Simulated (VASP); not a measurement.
Set up this calculation in VASP 6.6.1, as the native input.

- Task: single point
- Functional: PBE
- Potentials or basis: VASP PAW PBE potentials, release 64 (Ni)
- Cutoff: 520 eV
- k mesh: 21 × 21 × 21
- Occupations: fermi-dirac, width 0.05 eV
- Spin: no spin polarisation
- Dipole correction: no
- Further INCAR settings: ALGO = Normal; EDIFF = 1e-07; NBANDS = 11

The structure of Ni lies in POSCAR:

```
Ni
1.0
    0.0000000000      1.6025710188      1.6025710188
    1.6025710188      0.0000000000      1.6025710188
    1.6025710188      1.6025710188      0.0000000000
Ni
1
Direct
    0.0000000000      0.0000000000      0.0000000000
```

This cell differs from its parent crystal: volume scaled by 0.76.

One way to write it, as run:

INCAR

```
ALGO     = Normal         # electronic algorithm
EDIFF    = 1E-7           # SCF threshold, eV
ENCUT    = 520            # plane-wave cutoff, eV
GGA      = PE             # functional
ISIF     = 2              # what is computed and relaxed
ISMEAR   = -1             # smearing method
LASPH    = True           # aspherical terms in the spheres
LCHARG   = False          # write CHGCAR
LREAL    = False          # projectors in reciprocal space
LWAVE    = False          # write WAVECAR
NBANDS   = 11             # bands
NELM     = 60             # most SCF steps
PREC     = Accurate       # precision mode
SIGMA    = 0.05           # smearing width, eV
```

KPOINTS

```
k-points
0
Gamma
  21 21 21
```

Potentials or basis: VASP PAW PBE potentials, release 64 (Ni).

Command:

```console
$ cat potpaw_PBE.64/Ni/POTCAR > POTCAR
$ mpirun -np 1 vasp_std > vasp.out
```

It gave:

```yaml
Pressure: 106.7 GPa
Band_gap_on_the_k_mesh: zero (band 5 reaches 14.11 eV, above the bottom of band 6 at 12.64 eV)
```

Caveat: the run has no spin polarisation.

Run time: 56 s on 1 thread of AMD EPYC 7R43 64-Core Processor (Zen 3) (shared host), peak memory 0.1 GiB.
